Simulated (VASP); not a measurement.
Here is a VASP 6.6.1 calculation.

The input INCAR:

```
PREC = Accurate
ENCUT = 840
EDIFF = 1E-6
ISMEAR = 0
SIGMA = 0.02
LREAL = F
LASPH = T
NELM = 120
ALGO = Normal
ISIF = 2
LWAVE = F
LCHARG = T
GGA = PS
LELF = T
LVHAR = T
NBANDS = 31
GGA_COMPAT = F
```

KPOINTS

```
regular mesh
0
Gamma
  8 8 8
```

The input POSCAR:

```
MgO2
1.0
   -1.9589602312      1.9589602312      2.2954480728
    1.9589602312     -1.9589602312      2.2954480728
    1.9589602312      1.9589602312     -2.2954480728
Mg O
2 4
Direct
    0.2500000000      0.2500000000      0.0000000000
    0.7500000000      0.7500000000      0.0000000000
    0.1240723496      0.6240723496      0.7481446992
    0.6240723496      0.8759276504      0.5000000000
    0.8759276504      0.3759276504      0.2518553008
    0.3759276504      0.1240723496      0.5000000000
```

Potentials or basis: VASP PAW PBE potentials, release 64 (Mg_sv, O).

Command:

```bash
$ cat potpaw_PBE.64/Mg_sv/POTCAR potpaw_PBE.64/O/POTCAR > POTCAR
$ mpirun -np 1 vasp_std > vasp.out
```

(1) What does it give for the largest force?

(2) Estimate the pressure.

(3) Estimate the band gap on the k mesh.

Answers

(1) 0.217 eV/Å.

(2) 132.1 GPa.

(3) 4.05 eV (least direct gap 5.11 eV).

Caveat: the cell stands under pressure; the PAW data sets were made with another functional, which shifts forces and pressure a little.

Time and hardware: the PBEsol single point behind this (6 atoms in its input) took 56 s (wall time) on one MPI rank of Intel Xeon 6975P-C (Granite Rapids). The host was shared, so the time is rough.
